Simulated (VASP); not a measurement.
# CoSi2 (Fm-3m) in VASP: single point with PBE

Aim: the single point of CoSi2 with PBE.

Program: VASP 6.6.1. These are calculated values, not measurements. Logs are shortened: lines on timing, memory, paths and dates and some standing lists are left out, and cuts for length are marked.

### 1 The cell of the first run

Symmetry: Fm-3m, No. 225, cubic system. Conventional cell: a = 5.360 Å, b = 5.360 Å, c = 5.360 Å, α = 90.00°, β = 90.00°, γ = 90.00°. Co (site symmetry m-3m) has 8 Si at 2.32 Å within 3.1 Å. Si (site symmetry -43m) has 4 Co at 2.32 Å and 6 Si at 2.68 Å within 3.1 Å.

### 2 Single point, PBE

Input file INCAR:

```
PREC = Accurate
ENCUT = 600
EDIFF = 1E-6
ISMEAR = 0
SIGMA = 0.1
LREAL = False
LASPH = True
NELM = 120
ALGO = Normal
ISIF = 2
LWAVE = False
LCHARG = False
GGA = PE
NBANDS = 16
GGA_COMPAT = False
```

Input file KPOINTS:

```
Automatic mesh
0
Gamma
  14 14 14
```

Input file POSCAR:

```
CoSi2
1.0
    0.0000000000      2.6797904445      2.6797904445
    2.6797904445      0.0000000000      2.6797904445
    2.6797904445      2.6797904445      0.0000000000
Co Si
1 2
Direct
    0.0000000000      0.0000000000      0.0000000000
    0.7500000000      0.7500000000      0.7500000000
    0.2500000000      0.2500000000      0.2500000000
```

Potentials or basis: VASP PAW PBE potentials, release 64 (Co, Si).

Run with:

```bash
$ cat potpaw_PBE.64/Co/POTCAR potpaw_PBE.64/Si/POTCAR > POTCAR
$ mpirun -np 1 vasp_std > vasp.out
```

OUTCAR:

```text
PREC = Accurate
   ENCUT = 600
   EDIFF = 1E-6
   ISMEAR = 0
   LREAL = False
   LASPH = True
   NELM = 120
   ISIF = 2
   GGA = PE

 ion  position               nearest neighbor table
   1  0.000  0.000  0.000-   2 2.32   2 2.32   2 2.32   2 2.32   3 2.32   3 2.32   3 2.32   3 2.32

   2  0.750  0.750  0.750-   1 2.32   1 2.32   1 2.32   1 2.32   3 2.68   3 2.68   3 2.68   3 2.68
                             3 2.68   3 2.68
   3  0.250  0.250  0.250-   1 2.32   1 2.32   1 2.32   1 2.32   2 2.68   2 2.68   2 2.68   2 2.68
                             2 2.68   2 2.68

  LATTYP: Found a face centered cubic cell.
 ALAT       =     5.3595808890

  Lattice vectors:

 A1 = (   0.0000000000,   2.6797904445,   2.6797904445)
 A2 = (   2.6797904445,   0.0000000000,   2.6797904445)
 A3 = (   2.6797904445,   2.6797904445,   0.0000000000)

Analysis of symmetry for initial positions (statically):
=====================================================================
 Subroutine PRICEL returns:
 Original cell was already a primitive cell.

 Routine SETGRP: Setting up the symmetry group for a
 face centered cubic supercell.

 Subroutine GETGRP returns: Found 48 space group operations
 (whereof 48 operations were pure point group operations)
 out of a pool of 48 trial point group operations.

The static configuration has the point symmetry O_h .

Analysis of symmetry for dynamics (positions and initial velocities):
=====================================================================
 Subroutine PRICEL returns:
 Original cell was already a primitive cell.

 Routine SETGRP: Setting up the symmetry group for a
 face centered cubic supercell.

 Subroutine GETGRP returns: Found 48 space group operations
 (whereof 48 operations were pure point group operations)
 out of a pool of 48 trial point group operations.

The dynamic configuration has the point symmetry O_h .

 Subroutine INISYM returns: Found 48 space group operations
 (whereof 48 operations are pure point group operations),
 and found     1 'primitive' translations

----------------------------------------------------------------------------------------

                                     Primitive cell

  volume of cell :      38.4886

  direct lattice vectors                    reciprocal lattice vectors
     0.000000000  2.679790445  2.679790445    -0.186581753  0.186581753  0.186581753
     2.679790445  0.000000000  2.679790445     0.186581753 -0.186581753  0.186581753
     2.679790445  2.679790445  0.000000000     0.186581753  0.186581753 -0.186581753

  length of vectors
     3.789795991  3.789795991  3.789795991     0.323169077  0.323169077  0.323169077

  position of ions in fractional coordinates (direct lattice)
     0.000000000  0.000000000  0.000000000
     0.750000000  0.750000000  0.750000000
     0.250000000  0.250000000  0.250000000

  ion indices of the primitive-cell ions
   primitive index   ion index
                 1           1
                 2           2
                 3           3

----------------------------------------------------------------------------------------

 KPOINTS: Automatic mesh

Automatic generation of k-mesh.
 Grid dimensions read from file:
 generate k-points for:   14   14   14

 Generating k-lattice:

  Cartesian coordinates                     Fractional coordinates (reciprocal lattice)
    -0.013327268  0.013327268  0.013327268     0.071428571  0.000000000  0.000000000
     0.013327268 -0.013327268  0.013327268     0.000000000  0.071428571  0.000000000
     0.013327268  0.013327268 -0.013327268     0.000000000  0.000000000  0.071428571

  Length of vectors
     0.023083505  0.023083505  0.023083505

  Shift w.r.t. Gamma in fractional coordinates (k-lattice)
     0.000000000  0.000000000  0.000000000

 Subroutine IBZKPT returns following result:
 ===========================================

 Found    104 irreducible k-points:

 Following reciprocal coordinates:
            Coordinates               Weight
  0.000000  0.000000  0.000000      1.000000
  0.071429  0.000000  0.000000      8.000000
  0.142857  0.000000  0.000000      8.000000
  0.214286  0.000000  0.000000      8.000000
  0.285714  0.000000  0.000000      8.000000
  0.357143  0.000000  0.000000      8.000000
[... 16 lines left out ...]
  0.214286  0.142857  0.000000     24.000000
  0.285714  0.142857  0.000000     24.000000
 [... further k-points ...]
   k-points           NKPTS =    104   k-points in BZ     NKDIM =    104   number of bands    NBANDS=     16
   number of dos      NEDOS =    301   number of ions     NIONS =      3
   total plane-waves  NPLWV =  27000
   dimension x,y,z NGX =    30 NGY =   30 NGZ =   30
   dimension x,y,z NGXF=    60 NGYF=   60 NGZF=   60
   ions per type =               1   2
   NGX,Y,Z   is equivalent  to a cutoff of  13.16, 13.16, 13.16 a.u.
   NGXF,Y,Z  is equivalent  to a cutoff of  26.32, 26.32, 26.32 a.u.
 SYSTEM =  unknown system
   PREC   = accura    normal or accurate (medium, high low for compatibility)
   ISTART =      0    job   : 0-new  1-cont  2-samecut
   ICHARG =      2    charge: 1-file 2-atom 10-const
   ISPIN  =      1    spin polarized calculation?
   LNONCOLLINEAR =      F non collinear calculations
   LSORBIT =      F    spin-orbit coupling
   LASPH  =      T    aspherical Exc in radial PAW
   ENCUT  =  600.0 eV  44.10 Ry    6.64 a.u.   7.57  7.57  7.57*2*pi/ulx,y,z
   NELM   =    120;   NELMIN=  2; NELMDL= -5     # of ELM steps
   EDIFF  = 0.1E-05   stopping-criterion for ELM
   LREAL  =      F    real-space projection
   EDIFFG = 0.1E-04   stopping-criterion for IOM
   NSW    =      0    number of steps for IOM
   IBRION =     -1    ionic relax: 0-MD 1-quasi-New 2-CG
   NFREE  =      0    steps in history (QN), initial steepest desc. (CG)
   ISIF   =      2    stress and relaxation
   ISYM   =      2    0-nonsym 1-usesym 2-fastsym
   POTIM  = 0.5000    time-step for ionic-motion
   TEBEG  =    0.0;   TEEND  =   0.0 temperature during run
   PSTRESS=    0.0 pullay stress
   NELECT =      17.0000    total number of electrons
   NUPDOWN=      -1.0000    fix difference up-down
   EMIN   =  10.00;   EMAX   =-10.00  energy-range for DOS
   EFERMI =   0.00;   METHOD = LEGACY
   ISMEAR =     0;   SIGMA  =   0.10  broadening in eV -4-tet -1-fermi 0-gaus
   EFERMI_NEDOS =   21; number of points for ismear=-14 and -15
   IALGO  =     38    algorithm
   IMIX   =      4    mixing-type and parameters
     AMIX     =   0.40;   BMIX     =  1.00
     AMIX_MAG =   1.60;   BMIX_MAG =  1.00
  volume/ion in A,a.u.               =      12.83        86.58
  Fermi-wavevector in a.u.,A,eV,Ry     =   1.246753  2.356021 21.148790  1.554392
  Thomas-Fermi vector in A             =   2.380916
   LORBIT       =      0    0 simple, 1 ext, 2 COOP (PROOUT), +10 PAW based schemes
   GGA     = PE    functional components
   LHFCALC =     F    Hartree Fock is set to
   AEXX    =    0.0000 exact exchange contribution
   IVDW    =     0    specifies the selected vdW correction
   LEPSILON=     F    determine dielectric tensor
   LRPA    =     F    only Hartree local field effects (RPA)
 non-spin polarized calculation
 Gauss-broadening in eV      SIGMA  =   0.10
  energy-cutoff  :      600.00
  volume of cell :       38.49
 maximum number of plane-waves:      1308
   NGX = 15   NGY = 15   NGZ = 15

 number of electron      17.0000005 magnetization

 Free energy of the ion-electron system (eV)
  ---------------------------------------------------
  ext. energy  EPLUGINS =         0.00000000
  ---------------------------------------------------
  free energy    TOTEN  =       -19.29733635 eV

  energy without entropy =      -19.29217172  energy(sigma->0) =      -19.29475403

 E-fermi :  10.0776     XC(G=0): -11.7370

 val. band max:       10.0747440618   @ k =   0.4286   0.2143   0.0714
 cond. band min:      10.0952470579   @ k =   0.3571   0.0714   0.0000
 fundamental gap:      0.0205029961
 Fermi energy:        10.0775808854

 k-point     1 :       0.0000    0.0000    0.0000
  band No.  band energies     occupation
      1      -3.0432      2.00000
      2       5.9976      2.00000
      3       5.9976      2.00000
      4       5.9976      2.00000
      5       8.1657      2.00000
      6       8.1657      2.00000
[... 8 lines left out ...]
     15      15.7248      0.00000
     16      15.7248      0.00000

 k-point     2 :       0.0714    0.0000    0.0000
  band No.  band energies     occupation
      1      -2.9658      2.00000
      2       5.8020      2.00000
      3       6.0253      2.00000
      4       6.0253      2.00000
      5       8.1420      2.00000
      6       8.1420      2.00000
[... 8 lines left out ...]
     15      15.4601      0.00000
     16      15.5802      0.00000

 k-point     3 :       0.1429    0.0000    0.0000
  band No.  band energies     occupation
      1      -2.7347      2.00000
      2       5.2695      2.00000
      3       6.1037      2.00000
      4       6.1037      2.00000
      5       8.0849      2.00000
      6       8.0849      2.00000
[... 8 lines left out ...]
     15      15.4129      0.00000
     16      15.9990      0.00000

 k-point     4 :       0.2143    0.0000    0.0000
  band No.  band energies     occupation
      1      -2.3531      2.00000
      2       4.4984      2.00000
      3       6.2166      2.00000
      4       6.2166      2.00000
      5       8.0324      2.00000
      6       8.0324      2.00000
[... 8 lines left out ...]
     15      16.2186      0.00000
     16      17.0547      0.00000
[... 324 lines left out ...]
 k-point    22 :       0.1429    0.1429    0.0000
  band No.  band energies     occupation
      1      -2.6319      2.00000
      2       5.3554      2.00000
      3       6.0183      2.00000
      4       6.0183      2.00000
      5       7.7652      2.00000
      6       8.2678      2.00000
[... 8 lines left out ...]
     15      16.5242      0.00000
     16      16.5242      0.00000

 k-point    23 :       0.2143    0.1429    0.0000
  band No.  band energies     occupation
      1      -2.3519      2.00000
      2       4.9181      2.00000
      3       6.0557      2.00000
      4       6.0958      2.00000
      5       7.5415      2.00000
      6       8.3048      2.00000
[... 8 lines left out ...]
     15      17.3878      0.00000
     16      17.4984      0.00000

 k-point    24 :       0.2857    0.1429    0.0000
  band No.  band energies     occupation
      1      -1.9242      2.00000
      2       4.2210      2.00000
      3       6.1335      2.00000
      4       6.2090      2.00000
      5       7.3415      2.00000
      6       8.3419      2.00000
[... 8 lines left out ...]
     15      18.3891      0.00000
     16      18.6397      0.00000

 [... further k-points ...]

------------------------ aborting loop because EDIFF is reached ----------------------------------------

  FORCE on cell =-STRESS in cart. coord.  units (eV):
  Direction    XX          YY          ZZ          XY          YZ          ZX
  --------------------------------------------------------------------------------------
  -------------------------------------------------------------------------------------
  Total       -0.0531087     -0.0531087     -0.0531087     -0.0000000     -0.0000000     -0.0000000
  in kB       -2.2107729     -2.2107729     -2.2107729     -0.0000000     -0.0000000     -0.0000000
  external PRESSURE =      -2.2107729 kB  Pullay stress =       0.0000000 kB

 VOLUME and BASIS-vectors are now :
 -----------------------------------------------------------------------------
  energy-cutoff  :      600.00
  volume of cell :       38.49
      direct lattice vectors                 reciprocal lattice vectors
     0.000000000  2.679790445  2.679790445    -0.186581753  0.186581753  0.186581753
     2.679790445  0.000000000  2.679790445     0.186581753 -0.186581753  0.186581753
     2.679790445  2.679790445  0.000000000     0.186581753  0.186581753 -0.186581753

 POSITION                                       TOTAL-FORCE (eV/Angst)
 -----------------------------------------------------------------------------------
      0.00000      0.00000      0.00000         0.000000      0.000000      0.000000
      4.01969      4.01969      4.01969         0.000000      0.000000      0.000000
      1.33990      1.33990      1.33990        -0.000000     -0.000000     -0.000000
 -----------------------------------------------------------------------------------
    total drift:                                0.000000     -0.000000     -0.000000

  FREE ENERGIE OF THE ION-ELECTRON SYSTEM (eV)
  ---------------------------------------------------
  free  energy   TOTEN  =       -19.2973363455 eV

  energy  without entropy=      -19.2921717192  energy(sigma->0) =      -19.29475403
```

Run time: 60 s. Hardware: 1 thread of Intel Xeon 8481C, shared host; peak memory 0.22 GiB.

Results:

```yaml
Free_energy: -19.2973 eV
Pressure: -0.2 GPa
Band_gap_on_the_k_mesh: zero (an odd number of electrons rules out a gap without spin polarisation)
```

Levels at points of the mesh, in eV from the Fermi level:
```
           k point  band 5  band 6  band 7  band 8  band 9  band 10  band 11  band 12  band 13  band 14
(0.00, 0.00, 0.00)   -1.91   -1.91    0.73    3.39    3.39     3.39     3.44     3.44     3.44     5.65
(0.50, 0.00, 0.00)   -2.18   -1.63   -1.63   -0.48   -0.48     2.68     3.39     3.39     4.32    10.34
(0.50, 0.50, 0.00)   -3.66   -1.96   -1.96   -1.92   -1.34     1.55     2.91     8.54     9.55     9.55
```

Caveat: an odd number of electrons without spin polarisation forces a metal; a magnetic or distorted state may lie lower.

The gap in the log of VASP goes by the Fermi energy; the results here count the filled bands.